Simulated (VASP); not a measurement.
# Ag in VASP: single point with PBE

Aim: the single point of Ag with PBE.

All numbers are computed with VASP 6.6.1; they aren't measurements. Logs are shortened: lines on timing, memory, paths and dates and some standing lists are left out, and cuts for length are marked.

**1. The cell of the first run**

The cell holds a sublattice, 1 atom: a = 3.465 Å, b = 3.465 Å, c = 3.465 Å, α = 90.00°, β = 90.00°, γ = 90.00°.

**2. Single point, PBE**

Contents of INCAR:

```
PREC = Accurate
ENCUT = 400
EDIFF = 1E-6
ISMEAR = 0
SIGMA = 0.1
LREAL = F
LASPH = T
NELM = 120
ALGO = Normal
ISIF = 2
LWAVE = F
LCHARG = F
GGA = PE
NBANDS = 12
GGA_COMPAT = F
```

Contents of KPOINTS:

```
Automatic mesh
0
Gamma
  10 10 10
```

Contents of POSCAR:

```
Ag
1.0
    3.4647886600      0.0000000000      0.0000000000
    0.0000000000      3.4647886600      0.0000000000
    0.0000000000      0.0000000000      3.4647886600
Ag
1
Direct
    0.0000000000      0.0000000000      0.0000000000
```

Potentials or basis: VASP PAW PBE potentials, release 64 (Ag).

Command:

```console
cat potpaw_PBE.64/Ag/POTCAR > POTCAR
mpirun -np 1 vasp_std > vasp.out
```

OUTCAR:

```text
PREC = Accurate
   ENCUT = 400
   EDIFF = 1E-6
   ISMEAR = 0
   LREAL = F
   LASPH = T
   NELM = 120
   ISIF = 2
   GGA = PE

 ion  position               nearest neighbor table
   1  0.000  0.000  0.000-

  LATTYP: Found a simple cubic cell.
 ALAT       =     3.4647886600

  Lattice vectors:

 A1 = (   3.4647886600,   0.0000000000,   0.0000000000)
 A2 = (   0.0000000000,   3.4647886600,   0.0000000000)
 A3 = (   0.0000000000,   0.0000000000,   3.4647886600)

Analysis of symmetry for initial positions (statically):
=====================================================================
 Subroutine PRICEL returns:
 Original cell was already a primitive cell.

 Routine SETGRP: Setting up the symmetry group for a
 simple cubic supercell.

 Subroutine GETGRP returns: Found 48 space group operations
 (whereof 48 operations were pure point group operations)
 out of a pool of 48 trial point group operations.

The static configuration has the point symmetry O_h .

Analysis of symmetry for dynamics (positions and initial velocities):
=====================================================================
 Subroutine PRICEL returns:
 Original cell was already a primitive cell.

 Routine SETGRP: Setting up the symmetry group for a
 simple cubic supercell.

 Subroutine GETGRP returns: Found 48 space group operations
 (whereof 48 operations were pure point group operations)
 out of a pool of 48 trial point group operations.

The dynamic configuration has the point symmetry O_h .

 Subroutine INISYM returns: Found 48 space group operations
 (whereof 48 operations are pure point group operations),
 and found     1 'primitive' translations

----------------------------------------------------------------------------------------

                                     Primitive cell

  volume of cell :      41.5940

  direct lattice vectors                    reciprocal lattice vectors
     3.464788660  0.000000000  0.000000000     0.288617892  0.000000000  0.000000000
     0.000000000  3.464788660  0.000000000     0.000000000  0.288617892  0.000000000
     0.000000000  0.000000000  3.464788660     0.000000000  0.000000000  0.288617892

  length of vectors
     3.464788660  3.464788660  3.464788660     0.288617892  0.288617892  0.288617892

  position of ions in fractional coordinates (direct lattice)
     0.000000000  0.000000000  0.000000000

  ion indices of the primitive-cell ions
   primitive index   ion index
                 1           1

----------------------------------------------------------------------------------------

 KPOINTS: Automatic mesh

Automatic generation of k-mesh.
 Grid dimensions read from file:
 generate k-points for:   10   10   10

 Generating k-lattice:

  Cartesian coordinates                     Fractional coordinates (reciprocal lattice)
     0.028861789  0.000000000  0.000000000     0.100000000  0.000000000  0.000000000
     0.000000000  0.028861789  0.000000000     0.000000000  0.100000000  0.000000000
     0.000000000  0.000000000  0.028861789     0.000000000  0.000000000  0.100000000

  Length of vectors
     0.028861789  0.028861789  0.028861789

  Shift w.r.t. Gamma in fractional coordinates (k-lattice)
     0.000000000  0.000000000  0.000000000

 Subroutine IBZKPT returns following result:
 ===========================================

 Found     56 irreducible k-points:

 Following reciprocal coordinates:
            Coordinates               Weight
  0.000000  0.000000  0.000000      1.000000
  0.100000  0.000000  0.000000      6.000000
  0.200000  0.000000  0.000000      6.000000
  0.300000  0.000000  0.000000      6.000000
  0.400000  0.000000  0.000000      6.000000
  0.500000  0.000000  0.000000      3.000000
[... 16 lines left out ...]
  0.200000  0.100000  0.100000     24.000000
  0.300000  0.100000  0.100000     24.000000
 [... further k-points ...]
   k-points           NKPTS =     56   k-points in BZ     NKDIM =     56   number of bands    NBANDS=     12
   number of dos      NEDOS =    301   number of ions     NIONS =      1
   total plane-waves  NPLWV =  13824
   dimension x,y,z NGX =    24 NGY =   24 NGZ =   24
   dimension x,y,z NGXF=    48 NGYF=   48 NGZF=   48
   ions per type =               1
   NGX,Y,Z   is equivalent  to a cutoff of  11.52, 11.52, 11.52 a.u.
   NGXF,Y,Z  is equivalent  to a cutoff of  23.03, 23.03, 23.03 a.u.
 SYSTEM =  unknown system
   PREC   = accura    normal or accurate (medium, high low for compatibility)
   ISTART =      0    job   : 0-new  1-cont  2-samecut
   ICHARG =      2    charge: 1-file 2-atom 10-const
   ISPIN  =      1    spin polarized calculation?
   LNONCOLLINEAR =      F non collinear calculations
   LSORBIT =      F    spin-orbit coupling
   LASPH  =      T    aspherical Exc in radial PAW
   ENCUT  =  400.0 eV  29.40 Ry    5.42 a.u.   5.65  5.65  5.65*2*pi/ulx,y,z
   NELM   =    120;   NELMIN=  2; NELMDL= -5     # of ELM steps
   EDIFF  = 0.1E-05   stopping-criterion for ELM
   LREAL  =      F    real-space projection
   EDIFFG = 0.1E-04   stopping-criterion for IOM
   NSW    =      0    number of steps for IOM
   IBRION =     -1    ionic relax: 0-MD 1-quasi-New 2-CG
   NFREE  =      0    steps in history (QN), initial steepest desc. (CG)
   ISIF   =      2    stress and relaxation
   ISYM   =      2    0-nonsym 1-usesym 2-fastsym
   POTIM  = 0.5000    time-step for ionic-motion
   TEBEG  =    0.0;   TEEND  =   0.0 temperature during run
   PSTRESS=    0.0 pullay stress
   NELECT =      11.0000    total number of electrons
   NUPDOWN=      -1.0000    fix difference up-down
   EMIN   =  10.00;   EMAX   =-10.00  energy-range for DOS
   EFERMI =   0.00;   METHOD = LEGACY
   ISMEAR =     0;   SIGMA  =   0.10  broadening in eV -4-tet -1-fermi 0-gaus
   EFERMI_NEDOS =   21; number of points for ismear=-14 and -15
   IALGO  =     38    algorithm
   IMIX   =      4    mixing-type and parameters
     AMIX     =   0.40;   BMIX     =  1.00
     AMIX_MAG =   1.60;   BMIX_MAG =  1.00
  volume/ion in A,a.u.               =      41.59       280.69
  Fermi-wavevector in a.u.,A,eV,Ry     =   1.050822  1.985765 15.023906  1.104226
  Thomas-Fermi vector in A             =   2.185840
   LORBIT       =      0    0 simple, 1 ext, 2 COOP (PROOUT), +10 PAW based schemes
   GGA     = PE    functional components
   LHFCALC =     F    Hartree Fock is set to
   AEXX    =    0.0000 exact exchange contribution
   IVDW    =     0    specifies the selected vdW correction
   LEPSILON=     F    determine dielectric tensor
   LRPA    =     F    only Hartree local field effects (RPA)
 non-spin polarized calculation
 Gauss-broadening in eV      SIGMA  =   0.10
  energy-cutoff  :      400.00
  volume of cell :       41.59
 maximum number of plane-waves:       772
 NGX is ok and might be reduce to    24
   NGX = 11   NGY = 11   NGZ = 11

 number of electron      10.9999995 magnetization

 Free energy of the ion-electron system (eV)
  ---------------------------------------------------
  ext. energy  EPLUGINS =         0.00000000
  ---------------------------------------------------
  free energy    TOTEN  =        -1.49226487 eV

  energy without entropy =       -1.48921532  energy(sigma->0) =       -1.49074010

 E-fermi :   0.7200     XC(G=0):  -7.6217

 val. band max:        0.7097646032   @ k =   0.5000   0.1000   0.0000
 cond. band min:       0.7639548254   @ k =   0.4000   0.3000   0.0000
 fundamental gap:      0.0541902222
 Fermi energy:         0.7199658993

 k-point     1 :       0.0000    0.0000    0.0000
  band No.  band energies     occupation
      1      -3.0613      2.00000
      2      -3.0613      2.00000
      3      -2.6368      2.00000
      4      -2.2403      2.00000
      5      -2.2403      2.00000
      6      -2.2403      2.00000
      7      10.0651      0.00000
      8      10.0651      0.00000
      9      10.0651      0.00000
     10      12.7764      0.00000
     11      13.0765      0.00000
     12      13.0765      0.00000

 k-point     2 :       0.1000    0.0000    0.0000
  band No.  band energies     occupation
      1      -3.0544      2.00000
      2      -3.0198      2.00000
      3      -2.5004      2.00000
      4      -2.2647      2.00000
      5      -2.2647      2.00000
      6      -2.2383      2.00000
      7       8.6544      0.00000
      8      10.2243      0.00000
      9      10.2243      0.00000
     10      12.9442      0.00000
     11      13.1385      0.00000
     12      14.5805      0.00000

 k-point     3 :       0.2000    0.0000    0.0000
  band No.  band energies     occupation
      1      -3.0362      2.00000
      2      -2.9369      2.00000
      3      -2.3274      2.00000
      4      -2.3274      2.00000
      5      -2.2329      2.00000
      6      -2.0606      2.00000
      7       6.5596      0.00000
      8      10.6814      0.00000
      9      10.6814      0.00000
     10      13.1592      0.00000
     11      13.3253      0.00000
     12      17.2142      0.00000
[... 286 lines left out ...]
 k-point    23 :       0.2000    0.1000    0.1000
  band No.  band energies     occupation
      1      -2.9623      2.00000
      2      -2.8713      2.00000
      3      -2.3941      2.00000
      4      -2.3519      2.00000
      5      -2.2833      2.00000
      6      -1.7868      2.00000
      7       6.8344      0.00000
      8       9.3567      0.00000
      9       9.3588      0.00000
     10      14.8636      0.00000
     11      14.8824      0.00000
     12      16.9296      0.00000

 k-point    24 :       0.3000    0.1000    0.1000
  band No.  band energies     occupation
      1      -2.9397      2.00000
      2      -2.7673      2.00000
      3      -2.4649      2.00000
      4      -2.4319      2.00000
      5      -2.2743      2.00000
      6      -1.0648      2.00000
      7       4.8423      0.00000
      8      10.0093      0.00000
      9      10.0106      0.00000
     10      14.6165      0.00000
     11      14.6644      0.00000
     12      16.5257      0.00000

 [... further k-points ...]
[... 5 lines left out ...]
  --------------------------------------------------------------------------------------
  -------------------------------------------------------------------------------------
  Total       -1.6263724     -1.6263724     -1.6263724      0.0000000      0.0000000     -0.0000000
  in kB      -62.6470068    -62.6470068    -62.6470068      0.0000000      0.0000000     -0.0000000
  external PRESSURE =     -62.6470068 kB  Pullay stress =       0.0000000 kB

 VOLUME and BASIS-vectors are now :
 -----------------------------------------------------------------------------
  energy-cutoff  :      400.00
  volume of cell :       41.59
      direct lattice vectors                 reciprocal lattice vectors
     3.464788660  0.000000000  0.000000000     0.288617892  0.000000000  0.000000000
     0.000000000  3.464788660  0.000000000     0.000000000  0.288617892  0.000000000
     0.000000000  0.000000000  3.464788660     0.000000000  0.000000000  0.288617892

 POSITION                                       TOTAL-FORCE (eV/Angst)
 -----------------------------------------------------------------------------------
      0.00000      0.00000      0.00000         0.000000      0.000000      0.000000
 -----------------------------------------------------------------------------------
    total drift:                                0.000000      0.000000      0.000000

  FREE ENERGIE OF THE ION-ELECTRON SYSTEM (eV)
  ---------------------------------------------------
  free  energy   TOTEN  =        -1.4922648710 eV

  energy  without entropy=       -1.4892153230  energy(sigma->0) =       -1.49074010
```

It took 17 s on 1 thread of Intel Xeon 8259CL, shared host; peak memory 0.14 GiB.

What came out:

* Free energy: -1.4923 eV
* Pressure: -6.3 GPa
